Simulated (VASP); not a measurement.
Ta2H3, 5 atoms in the cell. It takes space group P6/mmm (No. 191, hexagonal). Conventional cell: a = 3.126 Å, b = 3.126 Å, c = 5.581 Å, α = 90.00°, β = 90.00°, γ = 120.00°. Ta (site symmetry 6mm) has 6 H at 2.07 Å and 2 Ta at 2.72 to 2.86 Å within 2.9 Å. H (site symmetry mmm) has 4 H at 1.56 Å and 4 Ta at 2.07 Å within 2.1 Å. The cell was generated, and may not be a known phase.

- Program: VASP 6.6.1
- Task: single point
- Functional: PBE
- Potentials or basis: VASP PAW PBE potentials, release 64 (Ta_pv, H)
- Cutoff: 500 eV
- k mesh: 6 × 6 × 4
- Occupations: gaussian, width 0.1 eV
- Spin: no spin polarisation
- Dipole correction: no
- Further INCAR settings: ALGO = Normal; EDIFF = 1e-06; NBANDS = 20

Potentials or basis: VASP PAW PBE potentials, release 64 (Ta_pv, H).

The run is started by

```bash
$ cat potpaw_PBE.64/Ta_pv/POTCAR potpaw_PBE.64/H/POTCAR > POTCAR
$ mpirun -np 1 vasp_std > vasp.out
```

Hardware: 1 thread of Intel Xeon 8481C, with other jobs on the host.

Question: Estimate the wall time of this run.

Answer: Wall time 15 s on 1 thread of Intel Xeon 8481C, on a shared host, peak memory 0.17 GiB. Counts: scf iterations 12, k points 21.
